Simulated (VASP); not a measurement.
# Tl3Te (I4/mmm) in VASP: single point with PBE

Aim: the single point of Tl3Te with PBE.

Everything below comes from runs of VASP 6.6.1. Logs are shortened: lines on timing, memory, paths and dates and some standing lists are left out, and cuts for length are marked.

## 1. The cell of the first run

It takes space group I4/mmm (No. 139, tetragonal). The conventional cell has a = 4.763 Å, b = 4.763 Å, c = 10.639 Å, α = 90.00°, β = 90.00°, γ = 90.00°. Tl (site symmetry 4/mmm) has 4 Te at 3.37 Å and 8 Tl at 3.57 Å within 4.4 Å. Tl (site symmetry -4m2) has 8 Tl at 3.37 to 3.57 Å and 4 Te at 3.57 Å within 4.4 Å. Within 4.4 Å of Te (site symmetry 4/mmm) lie 12 Tl at 3.37 to 3.57 Å.

## 2. Single point, PBE

File INCAR:

```
SYSTEM = Tl3Te
PREC = Accurate
ENCUT = 500
EDIFF = 1E-6
ISMEAR = 0
SIGMA = 0.1
LREAL = .False.
LASPH = .True.
NELM = 120
ALGO = Normal
ISIF = 2
LWAVE = .False.
LCHARG = .True.
GGA = PE
LELF = .True.
LVHAR = .True.
NBANDS = 30
GGA_COMPAT = .False.
```

File KPOINTS:

```
Automatic mesh
0
Gamma
  6 6 6
  0 0 0
```

File POSCAR:

```
Tl3Te
1.0
   -2.3814254049      2.3814254049      5.3195476578
    2.3814254049     -2.3814254049      5.3195476578
    2.3814254049      2.3814254049     -5.3195476578
Tl Te
3 1
Direct
    0.5000000000      0.5000000000      0.0000000000
    0.2500000000      0.7500000000      0.5000000000
    0.7500000000      0.2500000000      0.5000000000
    0.0000000000      0.0000000000      0.0000000000
```

Potentials or basis: VASP PAW PBE potentials, release 64 (Tl_d, Te).

Started as:

```
cat potpaw_PBE.64/Tl_d/POTCAR potpaw_PBE.64/Te/POTCAR > POTCAR
mpirun -np 1 vasp_std > vasp.out
```

OUTCAR:

```text
SYSTEM = Tl3Te
   PREC = Accurate
   ENCUT = 500
   EDIFF = 1E-6
   ISMEAR = 0
   LREAL = .False.
   LASPH = .True.
   NELM = 120
   ISIF = 2
   GGA = PE

 ion  position               nearest neighbor table
   1  0.500  0.500  0.000-   4 3.37   4 3.37   4 3.37   4 3.37   3 3.57   2 3.57   3 3.57   3 3.57
                             2 3.57   2 3.57   3 3.57   2 3.57
   2  0.250  0.750  0.500-   3 3.37   3 3.37   3 3.37   3 3.37   4 3.57   1 3.57   4 3.57   1 3.57
                             4 3.57   4 3.57   1 3.57   1 3.57
   3  0.750  0.250  0.500-   2 3.37   2 3.37   2 3.37   2 3.37   4 3.57   1 3.57   4 3.57   4 3.57
                             1 3.57   1 3.57   4 3.57   1 3.57
   4  0.000  0.000  0.000-   1 3.37   1 3.37   1 3.37   1 3.37   3 3.57   2 3.57   3 3.57   2 3.57
                             3 3.57   3 3.57   2 3.57   2 3.57

  LATTYP: Found a body centered tetragonal cell.
 ALAT       =     4.7628508098
 C/A-ratio  =     2.2337662338

  Lattice vectors:

 A1 = (  -2.3814254049,   2.3814254049,   5.3195476578)
 A2 = (   2.3814254049,  -2.3814254049,   5.3195476578)
 A3 = (   2.3814254049,   2.3814254049,  -5.3195476578)

Analysis of symmetry for initial positions (statically):
=====================================================================
 Subroutine PRICEL returns:
 Original cell was already a primitive cell.

 Routine SETGRP: Setting up the symmetry group for a
 body centered tetragonal supercell.

 Subroutine GETGRP returns: Found 16 space group operations
 (whereof 16 operations were pure point group operations)
 out of a pool of 16 trial point group operations.

The static configuration has the point symmetry D_4h.

Analysis of symmetry for dynamics (positions and initial velocities):
=====================================================================
 Subroutine PRICEL returns:
 Original cell was already a primitive cell.

 Routine SETGRP: Setting up the symmetry group for a
 body centered tetragonal supercell.

 Subroutine GETGRP returns: Found 16 space group operations
 (whereof 16 operations were pure point group operations)
 out of a pool of 16 trial point group operations.

The dynamic configuration has the point symmetry D_4h.

 Subroutine INISYM returns: Found 16 space group operations
 (whereof 16 operations are pure point group operations),
 and found     1 'primitive' translations

----------------------------------------------------------------------------------------

                                     Primitive cell

  volume of cell :     120.6726

  direct lattice vectors                    reciprocal lattice vectors
    -2.381425405  2.381425405  5.319547658     0.000000000  0.209958288  0.093992954
     2.381425405 -2.381425405  5.319547658     0.209958288  0.000000000  0.093992954
     2.381425405  2.381425405 -5.319547658     0.209958288  0.209958288  0.000000000

  length of vectors
     6.296027414  6.296027414  6.296027414     0.230037297  0.230037297  0.296925858

  position of ions in fractional coordinates (direct lattice)
     0.500000000  0.500000000  0.000000000
     0.250000000  0.750000000  0.500000000
     0.750000000  0.250000000  0.500000000
     0.000000000  0.000000000  0.000000000

  ion indices of the primitive-cell ions
   primitive index   ion index
                 1           1
                 2           2
                 3           3
                 4           4

----------------------------------------------------------------------------------------

 KPOINTS: Automatic mesh

Automatic generation of k-mesh.
 Grid dimensions read from file:
 generate k-points for:    6    6    6

 Generating k-lattice:

  Cartesian coordinates                     Fractional coordinates (reciprocal lattice)
     0.000000000  0.034993048  0.015665492     0.166666667  0.000000000  0.000000000
     0.034993048  0.000000000  0.015665492     0.000000000  0.166666667  0.000000000
     0.034993048  0.034993048  0.000000000     0.000000000  0.000000000  0.166666667

  Length of vectors
     0.038339549  0.038339549  0.049487643

  Shift w.r.t. Gamma in fractional coordinates (k-lattice)
     0.000000000  0.000000000  0.000000000

 Subroutine IBZKPT returns following result:
 ===========================================

 Found     30 irreducible k-points:

 Following reciprocal coordinates:
            Coordinates               Weight
  0.000000  0.000000  0.000000      1.000000
  0.166667  0.000000 -0.000000      8.000000
  0.333333  0.000000 -0.000000      8.000000
  0.500000  0.000000 -0.000000      4.000000
  0.166667  0.166667 -0.000000      8.000000
  0.333333  0.166667 -0.000000     16.000000
[... 16 lines left out ...]
 -0.333333 -0.333333  0.166667      8.000000
 -0.166667 -0.333333  0.166667      8.000000
 [... further k-points ...]
   k-points           NKPTS =     30   k-points in BZ     NKDIM =     30   number of bands    NBANDS=     30
   number of dos      NEDOS =    301   number of ions     NIONS =      4
   total plane-waves  NPLWV = 110592
   dimension x,y,z NGX =    48 NGY =   48 NGZ =   48
   dimension x,y,z NGXF=    96 NGYF=   96 NGZF=   96
   ions per type =               3   1
   NGX,Y,Z   is equivalent  to a cutoff of  12.67, 12.67, 12.67 a.u.
   NGXF,Y,Z  is equivalent  to a cutoff of  25.35, 25.35, 25.35 a.u.
 SYSTEM =  Tl3Te
   PREC   = accura    normal or accurate (medium, high low for compatibility)
   ISTART =      0    job   : 0-new  1-cont  2-samecut
   ICHARG =      2    charge: 1-file 2-atom 10-const
   ISPIN  =      1    spin polarized calculation?
   LNONCOLLINEAR =      F non collinear calculations
   LSORBIT =      F    spin-orbit coupling
   LASPH  =      T    aspherical Exc in radial PAW
   ENCUT  =  500.0 eV  36.75 Ry    6.06 a.u.  11.48 11.48 11.48*2*pi/ulx,y,z
   NELM   =    120;   NELMIN=  2; NELMDL= -5     # of ELM steps
   EDIFF  = 0.1E-05   stopping-criterion for ELM
   LREAL  =      F    real-space projection
   EDIFFG = 0.1E-04   stopping-criterion for IOM
   NSW    =      0    number of steps for IOM
   IBRION =     -1    ionic relax: 0-MD 1-quasi-New 2-CG
   NFREE  =      0    steps in history (QN), initial steepest desc. (CG)
   ISIF   =      2    stress and relaxation
   ISYM   =      2    0-nonsym 1-usesym 2-fastsym
   POTIM  = 0.5000    time-step for ionic-motion
   TEBEG  =    0.0;   TEEND  =   0.0 temperature during run
   PSTRESS=    0.0 pullay stress
   NELECT =      45.0000    total number of electrons
   NUPDOWN=      -1.0000    fix difference up-down
   EMIN   =  10.00;   EMAX   =-10.00  energy-range for DOS
   EFERMI =   0.00;   METHOD = LEGACY
   ISMEAR =     0;   SIGMA  =   0.10  broadening in eV -4-tet -1-fermi 0-gaus
   EFERMI_NEDOS =   21; number of points for ismear=-14 and -15
   IALGO  =     38    algorithm
   IMIX   =      4    mixing-type and parameters
     AMIX     =   0.40;   BMIX     =  1.00
     AMIX_MAG =   1.60;   BMIX_MAG =  1.00
  volume/ion in A,a.u.               =      30.17       203.58
  Fermi-wavevector in a.u.,A,eV,Ry     =   1.178355  2.226768 18.891965  1.388520
  Thomas-Fermi vector in A             =   2.314685
   LORBIT       =      0    0 simple, 1 ext, 2 COOP (PROOUT), +10 PAW based schemes
   GGA     = PE    functional components
   LHFCALC =     F    Hartree Fock is set to
   AEXX    =    0.0000 exact exchange contribution
   IVDW    =     0    specifies the selected vdW correction
   LEPSILON=     F    determine dielectric tensor
   LRPA    =     F    only Hartree local field effects (RPA)
 non-spin polarized calculation
 Gauss-broadening in eV      SIGMA  =   0.10
  energy-cutoff  :      500.00
  volume of cell :      120.67
 maximum number of plane-waves:      3131
 NGX is ok and might be reduce to    48

 number of electron      44.9999999 magnetization

 Free energy of the ion-electron system (eV)
  ---------------------------------------------------
  ext. energy  EPLUGINS =         0.00000000
  ---------------------------------------------------
  free energy    TOTEN  =       -10.47176599 eV

  energy without entropy =      -10.46868797  energy(sigma->0) =      -10.47022698

 E-fermi :   6.4038     XC(G=0):  -9.8581

 val. band max:        6.3803335522   @ k =  -0.1667   0.1667   0.1667
 cond. band min:       6.4526153966   @ k =   0.0000   0.0000   0.0000
 fundamental gap:      0.0722818445
 Fermi energy:         6.4038332373

 k-point     1 :       0.0000    0.0000    0.0000
  band No.  band energies     occupation
      1      -5.6486      2.00000
      2      -5.5436      2.00000
      3      -5.4689      2.00000
      4      -5.2975      2.00000
      5      -5.2975      2.00000
      6      -5.2061      2.00000
[... 22 lines left out ...]
     29      13.5266      0.00000
     30      13.7523      0.00000

 k-point     2 :       0.1667    0.0000   -0.0000
  band No.  band energies     occupation
      1      -5.5989      2.00000
      2      -5.5145      2.00000
      3      -5.4228      2.00000
      4      -5.3191      2.00000
      5      -5.3030      2.00000
      6      -5.1760      2.00000
[... 22 lines left out ...]
     29      12.7658      0.00000
     30      13.6679      0.00000

 k-point     3 :       0.3333    0.0000   -0.0000
  band No.  band energies     occupation
      1      -5.4586      2.00000
      2      -5.4472      2.00000
      3      -5.3209      2.00000
      4      -5.3108      2.00000
      5      -5.2810      2.00000
      6      -5.1860      2.00000
[... 22 lines left out ...]
     29      11.3872      0.00000
     30      11.7036      0.00000

 k-point     4 :       0.5000    0.0000   -0.0000
  band No.  band energies     occupation
      1      -5.3411      2.00000
      2      -5.3241      2.00000
      3      -5.3198      2.00000
      4      -5.2562      2.00000
      5      -5.2438      2.00000
      6      -5.2192      2.00000
[... 22 lines left out ...]
     29      10.0828      0.00000
     30      11.3346      0.00000

 k-point     5 :       0.1667    0.1667   -0.0000
  band No.  band energies     occupation
      1      -5.5760      2.00000
      2      -5.5143      2.00000
      3      -5.3771      2.00000
      4      -5.3339      2.00000
      5      -5.2899      2.00000
      6      -5.1949      2.00000
[... 22 lines left out ...]
     29      11.2901      0.00000
     30      13.2038      0.00000
[... 526 lines left out ...]
     29      10.7641      0.00000
     30      11.7694      0.00000

 k-point    22 :      -0.1667    0.5000    0.1667
  band No.  band energies     occupation
      1      -5.4587      2.00000
      2      -5.4512      2.00000
      3      -5.3430      2.00000
      4      -5.3217      2.00000
      5      -5.2724      2.00000
      6      -5.2527      2.00000
[... 22 lines left out ...]
     29      10.2491      0.00000
     30      10.6986      0.00000

 k-point    23 :      -0.3333   -0.3333    0.1667
  band No.  band energies     occupation
      1      -5.5701      2.00000
      2      -5.5354      2.00000
      3      -5.3926      2.00000
      4      -5.3369      2.00000
      5      -5.3157      2.00000
      6      -5.2273      2.00000
[... 22 lines left out ...]
     29      11.3822      0.00000
     30      12.5515      0.00000

 k-point    24 :      -0.1667   -0.3333    0.1667
  band No.  band energies     occupation
      1      -5.5955      2.00000
      2      -5.5518      2.00000
      3      -5.3861      2.00000
      4      -5.3619      2.00000
      5      -5.3507      2.00000
      6      -5.1553      2.00000
[... 22 lines left out ...]
     29      11.6364      0.00000
     30      12.6384      0.00000

 [... further k-points ...]
[... 5 lines left out ...]
  --------------------------------------------------------------------------------------
  -------------------------------------------------------------------------------------
  Total        2.3578894      2.3578894      1.4300131      0.0000000      0.0000000      0.0000000
  in kB       31.3058397     31.3058397     18.9863694      0.0000000      0.0000000      0.0000000
  external PRESSURE =      27.1993496 kB  Pullay stress =       0.0000000 kB

 VOLUME and BASIS-vectors are now :
 -----------------------------------------------------------------------------
  energy-cutoff  :      500.00
  volume of cell :      120.67
      direct lattice vectors                 reciprocal lattice vectors
    -2.381425405  2.381425405  5.319547658     0.000000000  0.209958288  0.093992954
     2.381425405 -2.381425405  5.319547658     0.209958288  0.000000000  0.093992954
     2.381425405  2.381425405 -5.319547658     0.209958288  0.209958288  0.000000000

 POSITION                                       TOTAL-FORCE (eV/Angst)
 -----------------------------------------------------------------------------------
      0.00000      0.00000      5.31955        -0.000000     -0.000000     -0.000000
      2.38143      0.00000      2.65977         0.000000      0.000000      0.000000
      0.00000      2.38143      2.65977        -0.000000     -0.000000      0.000000
      0.00000      0.00000      0.00000        -0.000000     -0.000000     -0.000000
 -----------------------------------------------------------------------------------
    total drift:                                0.000000     -0.000000      0.000000

  FREE ENERGIE OF THE ION-ELECTRON SYSTEM (eV)
  ---------------------------------------------------
  free  energy   TOTEN  =       -10.4717659941 eV

  energy  without entropy=      -10.4686879728  energy(sigma->0) =      -10.47022698
```

It took 2.5 min on 1 thread of Intel Xeon 8481C, shared host; peak memory 0.36 GiB.

What came out:

```
Free energy            : -10.4718 eV
Pressure               : 2.7 GPa
Band gap on the k mesh : zero (an odd number of electrons rules out a gap without spin polarisation)
```

Levels at points of the mesh, in eV from the Fermi level:
```tsv
k point	band 19	band 20	band 21	band 22	band 23	band 24	band 25	band 26
(0.00, 0.00, 0.00)	-3.53	-3.40	-2.12	-2.12	0.05	0.05	0.91	1.84
(0.50, 0.00, 0.00)	-5.28	-1.60	-1.50	-0.43	-0.19	0.94	2.39	2.84
(0.50, 0.50, 0.00)	-5.62	-4.11	-3.58	-1.77	-0.55	-0.14	1.42	4.20
(0.50, 0.50, 0.50)	-3.52	-2.86	-2.86	-0.30	1.50	1.50	2.88	3.74
```

Caveat: spin-orbit coupling is left out, which moves the levels of the heavy elements.

The gap in the log of VASP goes by the Fermi energy; the results here count the filled bands.